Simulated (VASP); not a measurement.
# Ba2Al (Fm-3m) in VASP: notebook, part 2 of 2

VASP 6.6.1. The steps go on from the part before.

**3. Relaxation of cell and atoms, PBE**

This run uses another cell than the first one, of 47.82 Å³/atom.

The input, INCAR:

```
SYSTEM = Ba2Al
PREC = Accurate
ENCUT = 600
EDIFF = 1E-6
ISMEAR = 0
SIGMA = 0.1
LREAL = .FALSE.
LASPH = .TRUE.
NELM = 80
ALGO = Fast
ISIF = 3
LWAVE = .FALSE.
LCHARG = .FALSE.
GGA = PE
IBRION = 2
NSW = 100
EDIFFG = -0.01
```

The input, KPOINTS:

```
regular mesh
0
G
  10 10 10
  0 0 0
```

The input, POSCAR:

```
Ba2Al
1.0
    0.0000000000      4.1550837289      4.1550837289
    4.1550837289      0.0000000000      4.1550837289
    4.1550837289      4.1550837289      0.0000000000
Ba Al
2 1
Direct
    0.2500000000      0.2500000000      0.2500000000
    0.7500000000      0.7500000000      0.7500000000
    0.0000000000      0.0000000000      0.0000000000
```

Potentials or basis: VASP PAW PBE potentials, release 64 (Ba_sv, Al).

The run is started by

```bash
$ cat potpaw_PBE.64/Ba_sv/POTCAR potpaw_PBE.64/Al/POTCAR > POTCAR
$ mpirun -np 1 vasp_std > vasp.out
```

OUTCAR:

```text
SYSTEM = Ba2Al
   PREC = Accurate
   ENCUT = 600
   EDIFF = 1E-6
   ISMEAR = 0
   LREAL = .FALSE.
   LASPH = .TRUE.
   NELM = 80
   ISIF = 3
   GGA = PE
   IBRION = 2
   NSW = 100
   EDIFFG = -0.01

 ion  position               nearest neighbor table
   1  0.250  0.250  0.250-   3 3.60   3 3.60   3 3.60   3 3.60   2 4.16   2 4.16   2 4.16   2 4.16
                             2 4.16   2 4.16
   2  0.750  0.750  0.750-   3 3.60   3 3.60   3 3.60   3 3.60   1 4.16   1 4.16   1 4.16   1 4.16
                             1 4.16   1 4.16
   3  0.000  0.000  0.000-   1 3.60   2 3.60   2 3.60   2 3.60   2 3.60   1 3.60   1 3.60   1 3.60

  LATTYP: Found a face centered cubic cell.
 ALAT       =     8.3101674578

  Lattice vectors:

 A1 = (   0.0000000000,   4.1550837289,   4.1550837289)
 A2 = (   4.1550837289,   0.0000000000,   4.1550837289)
 A3 = (   4.1550837289,   4.1550837289,   0.0000000000)

Analysis of symmetry for initial positions (statically):
=====================================================================
 Subroutine PRICEL returns:
 Original cell was already a primitive cell.

 Routine SETGRP: Setting up the symmetry group for a
 face centered cubic supercell.

 Subroutine GETGRP returns: Found 48 space group operations
 (whereof 48 operations were pure point group operations)
 out of a pool of 48 trial point group operations.

The static configuration has the point symmetry O_h .

Analysis of symmetry for dynamics (positions and initial velocities):
=====================================================================
 Subroutine PRICEL returns:
 Original cell was already a primitive cell.

 Routine SETGRP: Setting up the symmetry group for a
 face centered cubic supercell.

 Subroutine GETGRP returns: Found 48 space group operations
 (whereof 48 operations were pure point group operations)
 out of a pool of 48 trial point group operations.

The dynamic configuration has the point symmetry O_h .

 Subroutine INISYM returns: Found 48 space group operations
 (whereof 48 operations are pure point group operations),
 and found     1 'primitive' translations

----------------------------------------------------------------------------------------

                                     Primitive cell

  volume of cell :     143.4727

  direct lattice vectors                    reciprocal lattice vectors
     0.000000000  4.155083729  4.155083729    -0.120334519  0.120334519  0.120334519
     4.155083729  0.000000000  4.155083729     0.120334519 -0.120334519  0.120334519
     4.155083729  4.155083729  0.000000000     0.120334519  0.120334519 -0.120334519

  length of vectors
     5.876175762  5.876175762  5.876175762     0.208425500  0.208425500  0.208425500

  position of ions in fractional coordinates (direct lattice)
     0.250000000  0.250000000  0.250000000
     0.750000000  0.750000000  0.750000000
     0.000000000  0.000000000  0.000000000

  ion indices of the primitive-cell ions
   primitive index   ion index
                 1           1
                 2           2
                 3           3

----------------------------------------------------------------------------------------

[... 62 lines left out ...]
   ICHARG =      2    charge: 1-file 2-atom 10-const
   ISPIN  =      1    spin polarized calculation?
   LNONCOLLINEAR =      F non collinear calculations
   LSORBIT =      F    spin-orbit coupling
   LASPH  =      T    aspherical Exc in radial PAW
   ENCUT  =  600.0 eV  44.10 Ry    6.64 a.u.  11.74 11.74 11.74*2*pi/ulx,y,z
   NELM   =     80;   NELMIN=  2; NELMDL= -5     # of ELM steps
   EDIFF  = 0.1E-05   stopping-criterion for ELM
   LREAL  =      F    real-space projection
   EDIFFG = -.1E-01   stopping-criterion for IOM
   NSW    =    100    number of steps for IOM
   IBRION =      2    ionic relax: 0-MD 1-quasi-New 2-CG
   NFREE  =      1    steps in history (QN), initial steepest desc. (CG)
   ISIF   =      3    stress and relaxation
   ISYM   =      2    0-nonsym 1-usesym 2-fastsym
   POTIM  = 0.5000    time-step for ionic-motion
   TEBEG  =    0.0;   TEEND  =   0.0 temperature during run
   PSTRESS=    0.0 pullay stress
   NELECT =      23.0000    total number of electrons
   NUPDOWN=      -1.0000    fix difference up-down
   EMIN   =  10.00;   EMAX   =-10.00  energy-range for DOS
   EFERMI =   0.00;   METHOD = LEGACY
   ISMEAR =     0;   SIGMA  =   0.10  broadening in eV -4-tet -1-fermi 0-gaus
   EFERMI_NEDOS =   21; number of points for ismear=-14 and -15
   IALGO  =     68    algorithm
   IMIX   =      4    mixing-type and parameters
     AMIX     =   0.40;   BMIX     =  1.00
     AMIX_MAG =   1.60;   BMIX_MAG =  1.00
  volume/ion in A,a.u.               =      47.82       322.73
  Fermi-wavevector in a.u.,A,eV,Ry     =   0.889326  1.680582 10.760858  0.790901
  Thomas-Fermi vector in A             =   2.010872
   LORBIT       =      0    0 simple, 1 ext, 2 COOP (PROOUT), +10 PAW based schemes
   GGA     = PE    functional components
   LHFCALC =     F    Hartree Fock is set to
   AEXX    =    0.0000 exact exchange contribution
   IVDW    =     0    specifies the selected vdW correction
   LEPSILON=     F    determine dielectric tensor
   LRPA    =     F    only Hartree local field effects (RPA)
 conjugate gradient relaxation of ions
 non-spin polarized calculation
 RMM-DIIS sequential band-by-band and
 Gauss-broadening in eV      SIGMA  =   0.10
  energy-cutoff  :      600.00
  volume of cell :      143.47
 maximum number of plane-waves:      4816
   NGX = 23   NGY = 23   NGZ = 23

--------------------------------------- Ionic step        1  -------------------------------------------

 number of electron      22.9999999 magnetization

 Free energy of the ion-electron system (eV)
  ---------------------------------------------------
  ext. energy  EPLUGINS =         0.00000000
  ---------------------------------------------------
  free energy    TOTEN  =        -7.49442437 eV

  energy without entropy =       -7.47540330  energy(sigma->0) =       -7.48491384

------------------------ aborting loop because EDIFF is reached ----------------------------------------

  FORCE on cell =-STRESS in cart. coord.  units (eV):
  Direction    XX          YY          ZZ          XY          YZ          ZX
  --------------------------------------------------------------------------------------
  -------------------------------------------------------------------------------------
  Total        0.2553974      0.2553974      0.2553974      0.0000000      0.0000000      0.0000000
  in kB        2.8520543      2.8520543      2.8520543      0.0000000      0.0000000      0.0000000
  external PRESSURE =       2.8520543 kB  Pullay stress =       0.0000000 kB
[... 98 lines left out ...]
--------------------------------------- Ionic step        4  -------------------------------------------

 number of electron      22.9999999 magnetization

 Free energy of the ion-electron system (eV)
  ---------------------------------------------------
  ext. energy  EPLUGINS =         0.00000000
  ---------------------------------------------------
  free energy    TOTEN  =        -7.49664249 eV

  energy without entropy =       -7.47778064  energy(sigma->0) =       -7.48721156

 E-fermi :   1.9671     XC(G=0):  -7.6213

 val. band max:        1.9323432954   @ k =  -0.4000   0.2000   0.1000
 cond. band min:       1.9814729332   @ k =   0.5000   0.4000   0.1000
 fundamental gap:      0.0491296378
 Fermi energy:         1.9671216882

 k-point     1 :       0.0000    0.0000    0.0000
  band No.  band energies     occupation
      1     -26.6163      2.00000
      2     -26.5231      2.00000
      3     -11.9442      2.00000
      4     -11.9442      2.00000
      5     -11.9442      2.00000
      6     -11.6100      2.00000
      7     -11.6100      2.00000
      8     -11.6100      2.00000
      9      -2.8044      2.00000
     10       1.0998      2.00000
     11       1.0998      2.00000
     12       1.0998      2.00000
     13       2.3650      0.00000
     14       2.3650      0.00000
[... 401 lines left out ...]
      2     -26.5486      2.00000
      3     -11.9971      2.00000
      4     -11.9887      2.00000
      5     -11.9886      2.00000
      6     -11.6153      2.00000
      7     -11.5852      2.00000
      8     -11.5835      2.00000
      9      -2.1674      2.00000
     10       0.4428      2.00000
     11       1.9994      0.64776
     12       2.0788      0.11421
     13       2.3773      0.00000
     14       2.9316      0.00000
     15       3.3111      0.00000

 [... further k-points ...]

------------------------ aborting loop because EDIFF is reached ----------------------------------------

  FORCE on cell =-STRESS in cart. coord.  units (eV):
  Direction    XX          YY          ZZ          XY          YZ          ZX
  --------------------------------------------------------------------------------------
  -------------------------------------------------------------------------------------
  Total        0.0199568      0.0199568      0.0199568      0.0000000      0.0000000      0.0000000
  in kB        0.2196232      0.2196232      0.2196232      0.0000000      0.0000000      0.0000000
  external PRESSURE =       0.2196232 kB  Pullay stress =       0.0000000 kB
[... 18 lines left out ...]
  FREE ENERGIE OF THE ION-ELECTRON SYSTEM (eV)
  ---------------------------------------------------
  free  energy   TOTEN  =        -7.4966424861 eV

  energy  without entropy=       -7.4777806379  energy(sigma->0) =       -7.48721156

 reached required accuracy - stopping structural energy minimisation
```

OSZICAR:

```text
N       E                     dE             d eps       ncg     rms          rms(c)
DAV:   1     0.173004117207E+03    0.17300E+03   -0.97318E+03  1410   0.133E+03
DAV:   2     0.569896165916E+01   -0.16731E+03   -0.16463E+03  2290   0.237E+02
[... 46 lines left out ...]
DAV:   1    -0.749734636761E+01   -0.62831E-03   -0.15977E-02  1718   0.945E-01    0.117E-01
RMM:   2    -0.749680182812E+01    0.54454E-03   -0.91109E-04  1559   0.237E-01    0.590E-02
RMM:   3    -0.749661617996E+01    0.18565E-03   -0.10637E-03  1555   0.209E-01    0.993E-03
RMM:   4    -0.749663351845E+01   -0.17338E-04   -0.14499E-04  1781   0.643E-02    0.118E-02
RMM:   5    -0.749663547597E+01   -0.19575E-05   -0.15598E-05  1651   0.199E-02    0.115E-02
RMM:   6    -0.749664313252E+01   -0.76566E-05   -0.32709E-05  1685   0.336E-02    0.629E-03
RMM:   7    -0.749664248613E+01    0.64640E-06   -0.31535E-06  1009   0.134E-02
   4 F= -.74966425E+01 E0= -.74872116E+01  d E =-.221811E-02
```

CONTCAR:

```text
Ba2Al
   1.00000000000000
     0.0000000000000000    4.1753958201094274    4.1753958201094274
     4.1753958201094274    0.0000000000000000    4.1753958201094274
     4.1753958201094274    4.1753958201094274    0.0000000000000000
  Ba              Al
     2     1
Direct
     0.2500000000000000    0.2500000000000000    0.2500000000000000
     0.7500000000000000    0.7500000000000000    0.7500000000000000
     0.0000000000000000    0.0000000000000000    0.0000000000000000

  0.00000000E+00  0.00000000E+00  0.00000000E+00
  0.00000000E+00  0.00000000E+00  0.00000000E+00
  0.00000000E+00  0.00000000E+00  0.00000000E+00
```

It took 7.1 min on 1 thread of Intel Xeon Platinum 8259CL at 2.50GHz (Skylake/Cascade Lake), shared host; peak memory 0.41 GiB.

Results:

* Free energy: -7.4966 eV
* Relaxed volume: 48.53 Å³/atom
* Relaxed cell: a = 5.905 Å, b = 5.905 Å, c = 5.905 Å, α = 60.00°, β = 60.00°, γ = 60.00°
* Space group after relaxing (to 0.1 Å): Fm-3m (No. 225)
* Energy gained by relaxing: 0.7 meV/atom
* Ionic steps: 4
* Pressure after relaxing: 0.0 GPa
* Band gap on the k mesh: zero (an odd number of electrons rules out a gap without spin polarisation)

The path:
```csv
step,energy change (eV),largest force (eV/Å),pressure (GPa),volume (Å³)
1,0.0000,0.0000,0.29,143.47
2,-0.0021,0.0000,0.08,145.25
3,-0.0023,0.0000,-0.08,145.91
4,-0.0022,0.0000,0.02,145.59
```

Final structure:
```
CELL_PARAMETERS angstrom
0.00000 4.17540 4.17540
4.17540 0.00000 4.17540
4.17540 4.17540 0.00000
ATOMIC_POSITIONS crystal
Ba 0.25000 0.25000 0.25000
Ba 0.75000 0.75000 0.75000
Al 0.00000 0.00000 0.00000
```

Levels at points of the mesh, in eV from the Fermi level:
```csv
k point,band 10,band 11,band 12,band 13,band 14,band 15
"(0.00, 0.00, 0.00)",-0.87,-0.87,-0.87,0.40,0.40,1.09
"(0.50, 0.00, 0.00)",-1.13,-0.16,-0.16,1.41,1.41,1.74
"(0.50, 0.50, 0.00)",-1.56,0.04,0.45,0.45,0.73,1.08
```

Caveat: spin-orbit coupling is left out, which moves the levels of the heavy elements.

**4. Relaxation of cell and atoms, PBE**

This run uses another cell than the first one, of 29.48 Å³/atom.

The input, INCAR:

```
SYSTEM = Ba2Al
ALGO     = Normal         ! electronic algorithm
EDIFF    = 1E-7           ! SCF threshold, eV
EDIFFG   = -0.04          ! ionic threshold
ENCUT    = 500            ! plane-wave cutoff, eV
GGA      = PE             ! functional
GGA_COMPAT= .False.      
IBRION   = 2              ! ionic algorithm
ISIF     = 3              ! what is computed and relaxed
ISMEAR   = 0              ! smearing method
LASPH    = .True.         ! aspherical terms in the spheres
LCHARG   = .False.        ! write CHGCAR
LREAL    = .False.        ! projectors in reciprocal space
LWAVE    = .False.        ! write WAVECAR
NELM     = 120            ! most SCF steps
NELMIN   = 4            
NSW      = 90             ! ionic steps
PREC     = Accurate       ! precision mode
SIGMA    = 0.1            ! smearing width, eV
```

The input, KPOINTS:

```
k-points
0
Gamma
  4 4 4
  0 0 0
```

The input, POSCAR:

```
Ba2Al
1.0
    0.0000000000      3.5363673868      3.5363673868
    3.5363673868      0.0000000000      3.5363673868
    3.5363673868      3.5363673868      0.0000000000
Ba Al
2 1
Direct
    0.2500000000      0.2500000000      0.2500000000
    0.7500000000      0.7500000000      0.7500000000
    0.0000000000      0.0000000000      0.0000000000
```

Potentials or basis: VASP PAW PBE potentials, release 64 (Ba_sv, Al).

The run is started by

```bash
$ cat potpaw_PBE.64/Ba_sv/POTCAR potpaw_PBE.64/Al/POTCAR > POTCAR
$ mpirun -np 1 vasp_std > vasp.out
```

OUTCAR:

```text
SYSTEM = Ba2Al
   EDIFF = 1E-7
   EDIFFG = -0.04
   ENCUT = 500
   GGA = PE
   IBRION = 2
   ISIF = 3
   ISMEAR = 0
   LASPH = .True.
   LREAL = .False.
   NELM = 120
   NELMIN = 4
   NSW = 90
   PREC = Accurate

 ion  position               nearest neighbor table
   1  0.250  0.250  0.250-   3 3.06   3 3.06   3 3.06   3 3.06   2 3.54   2 3.54   2 3.54   2 3.54
                             2 3.54   2 3.54
   2  0.750  0.750  0.750-   3 3.06   3 3.06   3 3.06   3 3.06   1 3.54   1 3.54   1 3.54   1 3.54
                             1 3.54   1 3.54
   3  0.000  0.000  0.000-   2 3.06   2 3.06   2 3.06   1 3.06   1 3.06   1 3.06   2 3.06   1 3.06

  LATTYP: Found a face centered cubic cell.
 ALAT       =     7.0727347736

  Lattice vectors:

 A1 = (   0.0000000000,   3.5363673868,   3.5363673868)
 A2 = (   3.5363673868,   0.0000000000,   3.5363673868)
[... 179 lines left out ...]
      7      -8.1693      2.00000
      8      -8.1693      2.00000
      9      -0.8577      2.00000
     10       2.4937      2.00000
     11       2.4937      2.00000
     12       2.4937      2.00000
     13       4.1099      2.00000
     14       4.1099      2.00000
[... 235 lines left out ...]
--------------------------------------- Ionic step        4  -------------------------------------------

 number of electron      22.9999995 magnetization

 Free energy of the ion-electron system (eV)
  ---------------------------------------------------
  ext. energy  EPLUGINS =         0.00000000
  ---------------------------------------------------
  free energy    TOTEN  =        -7.51099733 eV

  energy without entropy =       -7.49665061  energy(sigma->0) =       -7.50382397

 E-fermi :   1.9581     XC(G=0):  -7.6245

 val. band max:        1.7858777292   @ k =   0.5000   0.0000   0.0000
 cond. band min:       1.9980182707   @ k =   0.5000   0.5000   0.0000
 fundamental gap:      0.2121405414
 Fermi energy:         1.9580713124

 k-point     1 :       0.0000    0.0000    0.0000
  band No.  band energies     occupation
      1     -26.6306      2.00000
      2     -26.5377      2.00000
      3     -11.9554      2.00000
      4     -11.9554      2.00000
      5     -11.9554      2.00000
      6     -11.6223      2.00000
      7     -11.6223      2.00000
      8     -11.6223      2.00000
      9      -2.8260      2.00000
     10       1.0861      2.00000
     11       1.0861      2.00000
     12       1.0861      2.00000
     13       2.3571      0.00000
     14       2.3571      0.00000
[... 155 lines left out ...]
  FREE ENERGIE OF THE ION-ELECTRON SYSTEM (eV)
  ---------------------------------------------------
  free  energy   TOTEN  =        -7.5109973321 eV

  energy  without entropy=       -7.4966506050  energy(sigma->0) =       -7.50382397

 reached required accuracy - stopping structural energy minimisation
```

OSZICAR:

```text
N       E                     dE             d eps       ncg     rms          rms(c)
DAV:   1     0.157519148577E+03    0.15752E+03   -0.97739E+03   240   0.123E+03
DAV:   2     0.538241491232E+01   -0.15214E+03   -0.14995E+03   350   0.239E+02
DAV:   3    -0.532091160958E+01   -0.10703E+02   -0.10434E+02   310   0.666E+01
[... 47 lines left out ...]
DAV:   7    -0.751099535664E+01   -0.56564E-04   -0.38240E-05   343   0.360E-02    0.493E-03
DAV:   8    -0.751099765690E+01   -0.23003E-05   -0.28955E-06   292   0.919E-03    0.998E-04
DAV:   9    -0.751099743148E+01    0.22542E-06   -0.74420E-08   176   0.238E-03    0.272E-04
DAV:  10    -0.751099729907E+01    0.13241E-06   -0.84485E-09   120   0.717E-04    0.995E-05
DAV:  11    -0.751099733210E+01   -0.33026E-07   -0.18850E-09   120   0.299E-04
   4 F= -.75109973E+01 E0= -.75038240E+01  d E =-.231365E+01
```

Run time: 48 s. Hardware: 1 thread of Intel Xeon 8481C, shared host; peak memory 0.21 GiB.

What came out:

| Quantity | Value |
| --- | --- |
| Free energy | -7.5110 eV |
| Relaxed volume | 48.58 Å³/atom |
| Relaxed cell | a = 5.907 Å, b = 5.907 Å, c = 5.907 Å, α = 60.00°, β = 60.00°, γ = 60.00° |
| Space group after relaxing (to 0.1 Å) | Fm-3m (No. 225) |
| Energy gained by relaxing | 771.2 meV/atom |
| Ionic steps | 4 |
| Pressure after relaxing | 0.0 GPa |
| Band gap on the k mesh | zero (an odd number of electrons rules out a gap without spin polarisation) |

The path:
| step | energy change (eV) | largest force (eV/Å) | pressure (GPa) | volume (Å³) |
| --- | --- | --- | --- | --- |
| 1 | 0.0000 | 0.0000 | 18.90 | 88.45 |
| 2 | -2.3054 | 0.0000 | 0.57 | 140.87 |
| 3 | -2.3104 | 0.0000 | -0.33 | 148.75 |
| 4 | -2.3137 | 0.0000 | -0.01 | 145.73 |

Final structure:
```
CELL_PARAMETERS angstrom
0.00000 4.17676 4.17676
4.17676 0.00000 4.17676
4.17676 4.17676 0.00000
ATOMIC_POSITIONS crystal
Ba 0.25000 0.25000 0.25000
Ba 0.75000 0.75000 0.75000
Al 0.00000 0.00000 0.00000
```

Caveat: the k points lie up to 0.33 Å⁻¹ apart in the final cell, too coarse for converged energies and pressures of a metal; the volume moved by over 15 % at a fixed basis, so the end points are rough; spin-orbit coupling is left out, which moves the levels of the heavy elements.

**5. Overview**

| task | cell | k mesh | cutoff (eV) | gap on the mesh (eV) | pressure (GPa) | relaxed volume (Å³/atom) |
| --- | --- | --- | --- | --- | --- | --- |
| single point | a = 5.883 Å, angles 60.0°, 3 atoms | 10 × 10 × 10 | 520 | none | 0.2 | - |
| relaxation of cell and atoms | relaxed from a = 5.876 Å, angles 60.0°, 3 atoms | 10 × 10 × 10 | 600 | none | 0.0 | 48.53 |
| relaxation of cell and atoms | relaxed from a = 5.001 Å, angles 60.0°, 3 atoms | 4 × 4 × 4 | 500 | none | 0.0 | 48.58 |

Alike in all rows: level PBE; potentials or basis VASP PAW PBE potentials, release 64 (Ba_sv, Al); no spin polarisation; smearing gaussian 0.1 eV.

Caveats: some runs use coarse meshes; spin-orbit coupling is left out, which moves the levels of the heavy elements; the volume moved by over 15 % at a fixed basis, so the end points are rough (at least some runs).

Absolute energies hang on the potentials; compare differences alone.

The gap in the log of VASP goes by the Fermi energy; the results here count the filled bands.